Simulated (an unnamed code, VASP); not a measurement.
## NaCl: VASP beside the unnamed code

POSCAR

```
NaCl
1.0
    4.7678013773      0.0000000000      0.0000000000
   -2.3839006886      4.1290371130      0.0000000000
    0.0000000000      0.0000000000      5.6249174205
Na Cl
2 2
Direct
    0.3333333333      0.6666666667      0.2500000000
    0.6666666667      0.3333333333      0.7500000000
    0.6666666667      0.3333333333      0.2500000000
    0.3333333333      0.6666666667      0.7500000000
```

The input INCAR.step1:

```
SYSTEM = NaCl
PREC = Accurate
ENCUT = 520
ISMEAR = 0
SIGMA = 0.01
LREAL = .False.
LASPH = .True.
NELM = 80
NBANDS = 22
GGA = PE
ALGO = Normal
EDIFF = 1E-4
LWAVE = .True.
LCHARG = .False.
```

File INCAR.step2:

```
SYSTEM = NaCl
PREC = Accurate
ENCUT = 520
EDIFF = 1E-7
ISMEAR = 0
SIGMA = 0.01
LREAL = .False.
LASPH = .True.
NELM = 80
ALGO = Normal
ISIF = 2
LWAVE = .False.
LCHARG = .False.
METAGGA = R2SCAN
LMIXTAU = .True.
NBANDS = 22
ISTART = 1
```

The input KPOINTS:

```
Automatic mesh
0
Gamma
  6 6 4
  0 0 0
```

Input for the unnamed code:

```yaml
crystal:
  lattice:
    - [4.7678013773, 0.0, 0.0]
    - [-2.3839006886, 4.129037113, 0.0]
    - [0.0, 0.0, 5.6249174205]
  atoms:
    - { symbol: Na, position: [0.3333333333, 0.6666666667, 0.25] }
    - { symbol: Na, position: [0.6666666667, 0.3333333333, 0.75] }
    - { symbol: Cl, position: [0.6666666667, 0.3333333333, 0.25] }
    - { symbol: Cl, position: [0.3333333333, 0.6666666667, 0.75] }
kpoints:
  mp_grid: { grid: [6, 6, 4] }
hamiltonian:
  xc: r2scan
scf:
  occupations: { method: fixed }
  n_extra_bands: 5
output:
  forces: true
  stress: true
  eigenvalues: true
```

Alike in both runs: task single point; functional r2SCAN; k mesh 6 × 6 × 4; no spin polarisation.

```csv
,VASP,unnamed code
version,VASP 6.6.1,unnamed code
potentials or method,"VASP PAW PBE potentials, release 64 (Na_pv, Cl)","plane waves, PAW"
plane-wave cutoff (eV),520,500
occupations,"gaussian, width 0.01 eV",fixed
valence electrons in the cell,28,32
```

```csv
,VASP,unnamed code,unnamed code less VASP
gap on the k mesh at the Fermi level (eV),5.41,5.40,-0.013
pressure (GPa),-0.8,-0.6,+0.19
"traceless stress, the component that is largest in VASP (GPa)",-0.09,-0.05,+0.045
```

VASP's potentials were made for PBE, not for r2SCAN. VASP's potentials hold 28 valence electrons a cell and the unnamed code's 32, so a difference there can come from the potentials and not from the codes.

Run times:

|  | VASP | unnamed code |
| --- | --- | --- |
| wall time | not given | 4 s |
| run on | 1 core | 2 threads |
| processor | Intel Xeon 8259CL | Arm Neoverse V1 |
| launch command | `mpirun -np 1 vasp_std > vasp.out` | `dft run input.yaml --threads 2 --pin off --max-ram 2764MiB --backend cpu --events-out ev --progress --plain --runs-dir out` |

Each run was timed once on a shared host, so it is rough. A run may also have computed things that aren't shown. The unnamed code was a development build. These times show the scale of the cost.
